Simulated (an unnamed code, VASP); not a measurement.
## One calculation of AlO2, two programs

```
CELL_PARAMETERS angstrom
0.00000 3.39527 3.39527
3.39527 0.00000 3.39527
3.39527 3.39527 0.00000
ATOMIC_POSITIONS crystal
Al 0.25000 0.25000 0.25000
Al 0.00000 0.00000 0.00000
O 0.62500 0.12500 0.62500
O 0.62500 0.62500 0.12500
O 0.12500 0.62500 0.62500
O 0.62500 0.62500 0.62500
```

Change from the starting cell: species swapped into the TiBe2 type (Fd-3m, No. 227).

Alike in both runs: task relaxation of cell and atoms; functional PBE; k mesh 4 × 4 × 4; occupations gaussian, width 0.1 eV; collinear spin.

|  | VASP | unnamed code |
| --- | --- | --- |
| version | VASP 6.6.1 | unnamed code |
| potentials or method | VASP PAW PBE potentials, release 64 (Al, O), cutoff 600 eV | scalar-relativistic, plane waves, PAW |
| valence electrons in the cell | 30 | 30 |

```tsv
	VASP	unnamed code	unnamed code less VASP
gap on the k mesh at the Fermi level, each at its own relaxed structure (eV)	none	none	-
net moment per atom (μB)	0.06	0.06	0.000
size of the moment on the site where the two differ most (μB)	0.02	0.03	+0.010
relaxed volume (Å³/atom)	10.14	10.16	+0.025
relaxed cell length with the largest relative difference (Å)	4.414	4.418	+0.0036
```

Site moments also hang on the region over which each program counts them. A gap of «none» marks a metal or a gap that the smearing closes. The unnamed code's warnings: seeded moment not kept.

The k mesh is coarse, so the values compare programs but aren't converged. Noted on VASP's run: the volume moved by over 15 %.

Run times:

|  | VASP | unnamed code |
| --- | --- | --- |
| wall time | not given | 29 s |
| run on | 1 core | 1 thread |
| processor | AMD EPYC 7R13 (Zen 3) | Arm Neoverse V1 |
| launch command | `mpirun -np 1 vasp_std > vasp.out` | `dft run input.yaml --threads 1 --pin off --max-ram 2560MiB --backend cpu --events-out ev --progress --plain --runs-dir out` |

Each run was timed once on a shared host, so it is rough. The unnamed code's time covers its whole relaxation, of 9 steps. The unnamed code was a development build.
